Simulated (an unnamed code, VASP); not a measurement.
**One calculation of MoS2, two programs**

```
Mo S
1.0
     1.50189    0.86712    5.79254
    -1.50189    0.86712    5.79254
     0.00000   -1.73424    5.79254
Mo S
1 2
Direct
  0.00000 0.00000 0.00000
  0.75000 0.75000 0.75000
  0.25000 0.25000 0.25000
```

Alike in both runs: task single point; functional r2SCAN; k mesh 12 × 12 × 12; occupations gaussian, width 0.05 eV; no spin polarisation.

```csv
,VASP,unnamed code
version,VASP 6.6.1,unnamed code
potentials or method,"VASP PAW PBE potentials, release 64 (Mo_sv, S)","scalar-relativistic, plane waves, PAW"
plane-wave cutoff (eV),520,500
valence electrons in the cell,26,26
```

|  | VASP | unnamed code | unnamed code less VASP |
| --- | --- | --- | --- |
| gap on the k mesh at the Fermi level (eV) | none | none | - |
| rms of the force components (eV/Å) | 2.137 | 2.138 | +0.0014 |

VASP's potentials were made for PBE, not for r2SCAN. Atom by atom the forces differ by 0.001 eV/Å (rms over components). A gap of «none» marks a metal or a gap that the smearing closes.

Cost of the runs:

|  | VASP | unnamed code |
| --- | --- | --- |
| wall time | not given | 43 s |
| run on | 1 core | 1 thread |
| processor | Intel Xeon 8259CL | Arm Neoverse V2 |
| launch command | `mpirun -np 1 vasp_std > vasp.out` | `dft run input.yaml --threads 1 --pin off --max-ram 2560MiB --backend cpu --events-out ev --progress --plain --runs-dir out` |

Each run was timed once on a shared host, so it is rough. A time includes anything else that the run computed. The unnamed code was a development build. These times show the scale of the cost.
